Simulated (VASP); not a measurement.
# Sm4TaI (P4/mmm) in VASP: notebook, part 2 of 2

VASP 6.6.1. The steps go on from the part before.

**4. Relaxation of cell and atoms, PBE**

Input file INCAR:

```
SYSTEM = Sm4TaI
PREC     = Accurate       ! precision mode
ENCUT    = 500            ! plane-wave cutoff, eV
EDIFF    = 1E-7           ! SCF threshold, eV
ISMEAR   = 0              ! smearing method
SIGMA    = 0.1            ! smearing width, eV
LREAL    = .False.        ! projectors in reciprocal space
LASPH    = .True.         ! aspherical terms in the spheres
NELM     = 200            ! most SCF steps
ALGO     = Normal         ! electronic algorithm
ISIF     = 3              ! what is computed and relaxed
LWAVE    = .False.        ! write WAVECAR
LCHARG   = .False.        ! write CHGCAR
GGA      = PE             ! functional
IBRION   = 2              ! ionic algorithm
NSW      = 90             ! ionic steps
EDIFFG   = -0.04          ! ionic threshold
GGA_COMPAT= .False.      
NELMIN   = 4            
LMAXMIX  = 6              ! l up to which the mixer works
```

Input file KPOINTS:

```
Automatic mesh
0
Gamma
  4 4 4
  0 0 0
```

Input file POSCAR:

```
Sm4TaI
1.0
    4.7443956400      0.0000000000      0.0000000000
    0.0000000000      4.7443956400      0.0000000000
    0.0000000000      0.0000000000      6.7177191000
Sm Ta I
4 1 1
Direct
    0.5000000000      0.0000000000      0.7458124800
    0.0000000000      0.5000000000      0.2541875200
    0.5000000000      0.0000000000      0.2541875200
    0.0000000000      0.5000000000      0.7458124800
    0.0000000000      0.0000000000      0.0000000000
    0.5000000000      0.5000000000      0.5000000000
```

Launch:

```sh
cat potpaw_PBE.64/Sm_3/POTCAR potpaw_PBE.64/Ta_pv/POTCAR potpaw_PBE.64/I/POTCAR > POTCAR
mpirun -np 1 vasp_std > vasp.out
```

It took 6 min on 1 thread of Intel Xeon 6975P-C (Granite Rapids), shared host; peak memory 0.31 GiB.

Results (log left out):

* Free energy: -30.6680 eV
* Relaxed volume: 33.62 Å³/atom
* Relaxed cell: a = 5.194 Å, b = 5.194 Å, c = 7.476 Å, α = 90.00°, β = 90.00°, γ = 90.00°
* Space group after relaxing (to 0.1 Å): P4/mmm (No. 123)
* Energy gained by relaxing: 489.0 meV/atom
* Ionic steps: 10
* Pressure after relaxing: 0.1 GPa
* Largest force after relaxing: 0.010 eV/Å
* Band gap on the k mesh: zero (bands 31 and 32 overlap by 0.50 eV)

Forces on the atoms (eV/Å):
```
Sm   0.000  0.000 -0.010
Sm   0.000  0.000  0.010
Sm   0.000  0.000  0.010
Sm   0.000  0.000 -0.010
Ta   0.000  0.000  0.000
I    0.000  0.000  0.000
```

Step by step:
| step | energy change (eV) | largest force (eV/Å) | pressure (GPa) | volume (Å³) |
| --- | --- | --- | --- | --- |
| 1 | 0.0000 | 1.7668 | 20.33 | 151.21 |
| 2 | -2.0480 | 0.9869 | -5.33 | 232.52 |
| 3 | -2.5960 | 1.0309 | -0.55 | 199.45 |
| 4 | -2.7688 | 0.7238 | -0.09 | 198.03 |
| 5 | -2.8946 | 0.0226 | 1.14 | 195.39 |
| 6 | -2.8952 | 0.0810 | 1.03 | 195.58 |
| 7 | -2.9221 | 0.0467 | -0.27 | 202.57 |
| 8 | -2.9222 | 0.0474 | -0.22 | 202.27 |
| 9 | -2.9297 | 0.0273 | -0.12 | 202.07 |
| 10 | -2.9338 | 0.0100 | 0.06 | 201.71 |

Final structure:
```cif
data_structure
_symmetry_space_group_name_H-M 'P 1'
_symmetry_Int_Tables_number 1
_cell_length_a 5.1944
_cell_length_b 5.1944
_cell_length_c 7.4756
_cell_angle_alpha 90.000
_cell_angle_beta 90.000
_cell_angle_gamma 90.000
_cell_volume 201.71
loop_
_atom_site_label
_atom_site_type_symbol
_atom_site_fract_x
_atom_site_fract_y
_atom_site_fract_z
_atom_site_occupancy
Sm1 Sm 0.50000 0.00000 0.77739 1
Sm2 Sm 0.00000 0.50000 0.22261 1
Sm3 Sm 0.50000 0.00000 0.22261 1
Sm4 Sm 0.00000 0.50000 0.77739 1
Ta1 Ta 0.00000 0.00000 0.00000 1
I1 I 0.50000 0.50000 0.50000 1
```

Levels at points of the mesh, in eV from the Fermi level:
```
           k point  band 28  band 29  band 30  band 31  band 32  band 33  band 34  band 35
(0.00, 0.00, 0.00)    -1.15    -1.11     0.11     0.34     0.34     0.34     0.34     0.79
(0.50, 0.00, 0.00)    -0.59    -0.45    -0.42     0.02     0.02     0.39     0.63     1.26
(0.50, 0.50, 0.00)    -0.83    -0.44    -0.44    -0.34     0.26     0.26     0.99     0.99
(0.00, 0.00, 0.50)    -0.71    -0.41    -0.18    -0.04    -0.04     0.36     0.36     0.82
(0.50, 0.00, 0.50)    -0.71    -0.36    -0.31     0.00     0.49     0.55     0.81     1.11
(0.50, 0.50, 0.50)    -1.16    -1.16    -0.66    -0.28     0.04     1.01     1.01     1.45
```

Caveat: the volume moved by over 15 % at a fixed basis, so the end points are rough; spin-orbit coupling is left out, which moves the levels of the heavy elements; the 4f electrons are frozen in the core, so they carry no moment and show no levels; the run has no spin polarisation.

**5. Single point, PBE**

This run uses another cell than the first one, of 33.38 Å³/atom.

Input file INCAR:

```
SYSTEM = Sm4TaI
PREC = Accurate ; ENCUT = 500
EDIFF = 1E-6 ; ISMEAR = 0
SIGMA = 0.1 ; LREAL = .False.
LASPH = .True. ; NELM = 200
ALGO = Normal ; ISIF = 2
LWAVE = .False. ; LCHARG = .True.
GGA = PE ; LELF = .True.
LVHAR = .True. ; NBANDS = 40
GGA_COMPAT = .False. ; LMAXMIX = 6
```

Input file KPOINTS:

```
regular mesh
0
Gamma
  8 8 6
  0 0 0
```

Input file POSCAR:

```
Sm4TaI
1.0
    5.1759240673      0.0000000000      0.0000000000
    0.0000000000      5.1759240673      0.0000000000
    0.0000000000      0.0000000000      7.4763170995
Sm Ta I
4 1 1
Direct
    0.5000000000      0.0000000000      0.7774217574
    0.0000000000      0.5000000000      0.2225782426
    0.5000000000      0.0000000000      0.2225782426
    0.0000000000      0.5000000000      0.7774217574
    0.0000000000      0.0000000000      0.0000000000
    0.5000000000      0.5000000000      0.5000000000
```

Launch:

```sh
cat potpaw_PBE.64/Sm_3/POTCAR potpaw_PBE.64/Ta_pv/POTCAR potpaw_PBE.64/I/POTCAR > POTCAR
mpirun -np 1 vasp_std > vasp.out
```

Wall time 3.9 min (1 thread of Intel Xeon 6975P-C (Granite Rapids), shared host); peak memory 0.57 GiB.

The run converged. Its results:

```yaml
Free_energy: -30.6760 eV
Pressure: 0.3 GPa
Largest_force: 0.008 eV/Å
Band_gap_on_the_k_mesh: zero (bands 31 and 32 overlap by 0.56 eV)
```

Forces in eV/Å, atoms in the order of the input:
```
Sm   0.000  0.000 -0.008
Sm   0.000  0.000  0.008
Sm   0.000  0.000  0.008
Sm   0.000  0.000 -0.008
Ta   0.000  0.000  0.000
I    0.000  0.000  0.000
```

Levels at points of the mesh, in eV from the Fermi level:
| k point | band 27 | band 28 | band 29 | band 30 | band 31 | band 32 | band 33 | band 34 | band 35 | band 36 |
| --- | --- | --- | --- | --- | --- | --- | --- | --- | --- | --- |
| (0.00, 0.00, 0.00) | -1.23 | -1.20 | -1.14 | 0.06 | 0.30 | 0.30 | 0.32 | 0.32 | 0.78 | 1.41 |
| (0.50, 0.00, 0.00) | -0.86 | -0.62 | -0.47 | -0.44 | -0.02 | -0.01 | 0.36 | 0.61 | 1.24 | 1.50 |
| (0.50, 0.50, 0.00) | -1.43 | -0.85 | -0.47 | -0.47 | -0.36 | 0.24 | 0.24 | 0.96 | 0.96 | 1.59 |
| (0.00, 0.00, 0.50) | -1.21 | -0.76 | -0.44 | -0.23 | -0.07 | -0.07 | 0.33 | 0.33 | 0.78 | 1.07 |
| (0.50, 0.00, 0.50) | -0.85 | -0.74 | -0.39 | -0.34 | -0.03 | 0.46 | 0.54 | 0.78 | 1.08 | 1.19 |
| (0.50, 0.50, 0.50) | -1.20 | -1.20 | -1.20 | -0.71 | -0.30 | 0.01 | 0.98 | 0.98 | 1.43 | 1.43 |

Caveat: spin-orbit coupling is left out, which moves the levels of the heavy elements; the 4f electrons are frozen in the core, so they carry no moment and show no levels; the run has no spin polarisation. Spin polarisation is off, so any magnetic state and its effect on volume and gap are missing.

**6. Overview**

```csv
task,cell,k mesh,gap on the mesh (eV),pressure (GPa),largest force (eV/Å)
single point,"a = 4.744, b = 4.744, c = 6.718 Å, 6 atoms, atomic positions A",4 × 4 × 4,none,20.3,1.77
single point,"a = 5.188, b = 5.188, c = 7.446 Å, 6 atoms, atomic positions B",4 × 4 × 4,none,0.3,-
relaxation of cell and atoms,"relaxed from a = 4.744, b = 4.744, c = 6.718 Å, 6 atoms, atomic positions A",4 × 4 × 4,none,0.1,0.01
single point,"a = 5.176, b = 5.176, c = 7.476 Å, 6 atoms, atomic positions C",8 × 8 × 6,none,0.3,0.01
```

Alike in all rows: level PBE; potentials or basis VASP PAW PBE potentials, release 64 (Sm_3, Ta_pv, I), 4f in core; no spin polarisation; cutoff (eV) 500; smearing gaussian 0.1 eV.

Caveats: spin-orbit coupling is left out, which moves the levels of the heavy elements; the 4f electrons are frozen in the core, so they carry no moment and show no levels; the run has no spin polarisation; the cell stands under pressure (at least some runs); forces of over 1 eV/Å act on the atoms, so gaps and moduli don't describe the material at rest (at least some runs); the volume moved by over 15 % at a fixed basis, so the end points are rough (at least some runs).

Absolute energies hang on the potentials; compare differences alone.
